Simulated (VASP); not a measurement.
# CdF2 in VASP: further runs, part 2 of 2

VASP 6.6.1.

## Step 3: Single point, PBE+D3(BJ)

Input file INCAR:

```
SYSTEM = CdF2
ALGO = Normal ; EDIFF = 1E-6
ENCUT = 600 ; GGA = PE
GGA_COMPAT = .False. ; ISIF = 2
ISMEAR = 0 ; IVDW = 12
LASPH = .True. ; LCHARG = .True.
LELF = .True. ; LREAL = .False.
LVHAR = .True. ; LWAVE = .False.
NBANDS = 43 ; NELM = 120
PREC = Accurate ; SIGMA = 0.02
```

Input file KPOINTS:

```
k-points
0
Gamma
  6 6 4
  0 0 0
```

Input file POSCAR:

```
CdF2
1.0
    3.6609348849      0.0000000000      0.0000000000
   -1.8304674424      3.1704626119      0.0000000000
    0.0000000000      0.0000000000      7.1332805811
Cd F
2 4
Direct
    0.6666666667      0.3333333333      0.6652754381
    0.3333333333      0.6666666667      0.1652754381
    0.0000000000      0.0000000000      0.7761131380
    0.3333333333      0.6666666667      0.5248404040
    0.6666666667      0.3333333333      0.0248404040
    0.0000000000      0.0000000000      0.2761131380
```

Potentials or basis: VASP PAW PBE potentials, release 64 (Cd_sv_GW, F).

Started as:

```sh
> cat potpaw_PBE.64/Cd_sv_GW/POTCAR potpaw_PBE.64/F/POTCAR > POTCAR
> mpirun -np 1 vasp_std > vasp.out
```

OUTCAR:

```text
SYSTEM = CdF2
   EDIFF = 1E-6
   ENCUT = 600
   GGA = PE
   ISIF = 2
   ISMEAR = 0
   IVDW = 12
   LASPH = .True.
   LREAL = .False.
   NELM = 120
   PREC = Accurate
 IVDW          = 12

 ion  position               nearest neighbor table
   1  0.667  0.333  0.665-   3 2.26   3 2.26   3 2.26
   2  0.333  0.667  0.165-   6 2.26   6 2.26   6 2.26
   3  0.000  0.000  0.776-   1 2.26   1 2.26   1 2.26
   4  0.333  0.667  0.525-
   5  0.667  0.333  0.025-
   6  0.000  0.000  0.276-   2 2.26   2 2.26   2 2.26

  LATTYP: Found a hexagonal cell.
 ALAT       =     3.6609348849
 C/A-ratio  =     1.9484860576

  Lattice vectors:

 A1 = (   3.6609348849,   0.0000000000,   0.0000000000)
 A2 = (  -1.8304674424,   3.1704626119,   0.0000000000)
 A3 = (   0.0000000000,   0.0000000000,   7.1332805811)

Analysis of symmetry for initial positions (statically):
=====================================================================
[... 178 lines left out ...]

 E-fermi :   0.5347     XC(G=0): -10.2667

 val. band max:        0.1695901791   @ k =   0.5000   0.0000   0.0000
 cond. band min:       2.9988358782   @ k =   0.0000   0.0000   0.0000
 fundamental gap:      2.8292456991
 Fermi energy:         0.5347189876

 k-point     1 :       0.0000    0.0000    0.0000
  band No.  band energies     occupation
      1     -98.4634      2.00000
      2     -98.4633      2.00000
      3     -59.6106      2.00000
      4     -59.6096      2.00000
      5     -59.5321      2.00000
      6     -59.5321      2.00000
[... 955 lines left out ...]
     42      13.5657      0.00000
     43      15.8559      0.00000

------------------------ aborting loop because EDIFF is reached ----------------------------------------

 Edisp (eV)   -0.95107

 E8    (eV) :    -0.3603

  FORCE on cell =-STRESS in cart. coord.  units (eV):
  Direction    XX          YY          ZZ          XY          YZ          ZX
  --------------------------------------------------------------------------------------
  -------------------------------------------------------------------------------------
  Total      -0.33103    -0.33103    -0.43936    -0.00000    -0.00000     0.00000
  in kB      -6.40583    -6.40583    -8.50217    -0.00000    -0.00000     0.00000
  external pressure =       -7.10 kB  Pullay stress =        0.00 kB

 VOLUME and BASIS-vectors are now :
 -----------------------------------------------------------------------------
  energy-cutoff  :      600.00
  volume of cell :       82.79
      direct lattice vectors                 reciprocal lattice vectors
     3.660934885  0.000000000  0.000000000     0.273154271  0.157705692  0.000000000
    -1.830467442  3.170462612  0.000000000     0.000000000  0.315411384  0.000000000
     0.000000000  0.000000000  7.133280581     0.000000000  0.000000000  0.140187953

 POSITION                                       TOTAL-FORCE (eV/Angst)
 -----------------------------------------------------------------------------------
      1.83047      1.05682      4.74560        -0.000000     -0.000000     -0.003211
     -0.00000      2.11364      1.17896         0.000000      0.000000     -0.003211
      0.00000      0.00000      5.53623         0.000000      0.000000      0.004715
     -0.00000      2.11364      3.74383         0.000000      0.000000     -0.001504
      1.83047      1.05682      0.17719        -0.000000      0.000000     -0.001504
      0.00000      0.00000      1.96959        -0.000000      0.000000      0.004715
 -----------------------------------------------------------------------------------
    total drift:                               -0.000001      0.000001     -0.004349

  FREE ENERGIE OF THE ION-ELECTRON SYSTEM (eV)
  ---------------------------------------------------
  free  energy   TOTEN  =       -22.5841930738 eV

  energy  without entropy=      -22.5841930738  energy(sigma->0) =      -22.58419307
```

OSZICAR:

```text
N       E                     dE             d eps       ncg     rms          rms(c)
DAV:   1     0.167999580416E+04    0.16800E+04   -0.42267E+04  1950   0.229E+03
DAV:   2     0.186051273942E+03   -0.14939E+04   -0.14063E+04  1806   0.844E+02
DAV:   3    -0.150187553972E+02   -0.20107E+03   -0.19651E+03  2807   0.362E+02
DAV:   4    -0.248756793791E+02   -0.98569E+01   -0.97878E+01  2748   0.109E+02
DAV:   5    -0.252843424080E+02   -0.40866E+00   -0.40847E+00  2529   0.199E+01    0.175E+01
DAV:   6    -0.216182385134E+02    0.36661E+01   -0.95028E+00  3001   0.606E+01    0.149E+01
DAV:   7    -0.216799432955E+02   -0.61705E-01   -0.15812E+00  2092   0.909E+00    0.101E+01
DAV:   8    -0.216777143442E+02    0.22290E-02   -0.58125E-01  2562   0.116E+01    0.179E+00
DAV:   9    -0.216321996742E+02    0.45515E-01   -0.11653E-01  2820   0.665E+00    0.412E-01
DAV:  10    -0.216329668134E+02   -0.76714E-03   -0.22538E-02  2584   0.160E+00    0.241E-01
DAV:  11    -0.216330880213E+02   -0.12121E-03   -0.56044E-04  2485   0.499E-01    0.421E-02
DAV:  12    -0.216331070120E+02   -0.18991E-04   -0.11599E-04  3028   0.137E-01    0.251E-02
DAV:  13    -0.216331141529E+02   -0.71409E-05   -0.10074E-05  2258   0.349E-02    0.822E-03
DAV:  14    -0.216331195977E+02   -0.54447E-05   -0.82959E-06  2103   0.339E-02    0.301E-03
DAV:  15    -0.216331194923E+02    0.10543E-06   -0.44190E-07  1533   0.106E-02
   1 F= -.22584193E+02 E0= -.22584193E+02  d E =-.418695-148
```

It took 76 s on 1 thread of Intel Xeon 6975P-C (Granite Rapids), shared host; peak memory 0.28 GiB.

Results:

```yaml
Free_energy: -22.5842 eV
Pressure: -0.7 GPa
Largest_force: 0.005 eV/Å
Band_gap_on_the_k_mesh: 2.83 eV, indirect (least direct gap 2.96 eV)
Dispersion_energy_per_atom: -0.159 eV
```

Forces on the atoms (eV/Å):
```
Cd   0.000  0.000 -0.003
Cd   0.000  0.000 -0.003
F    0.000  0.000  0.005
F    0.000  0.000 -0.002
F    0.000  0.000 -0.002
F    0.000  0.000  0.005
```

Levels at points of the mesh, in eV from the valence-band top:
| k point | band 32 | band 33 | band 34 | band 35 | band 36 | band 37 |
| --- | --- | --- | --- | --- | --- | --- |
| (0.00, 0.00, 0.00) | -0.39 | -0.13 | -0.13 | 2.83 | 5.93 | 7.75 |
| (0.50, 0.00, 0.00) | -0.37 | -0.31 | 0.00 | 7.02 | 7.13 | 9.52 |
| (0.00, 0.00, 0.50) | -0.23 | -0.23 | -0.23 | 4.14 | 4.14 | 9.52 |
| (0.50, 0.00, 0.50) | -0.48 | -0.18 | -0.18 | 7.16 | 7.16 | 9.09 |
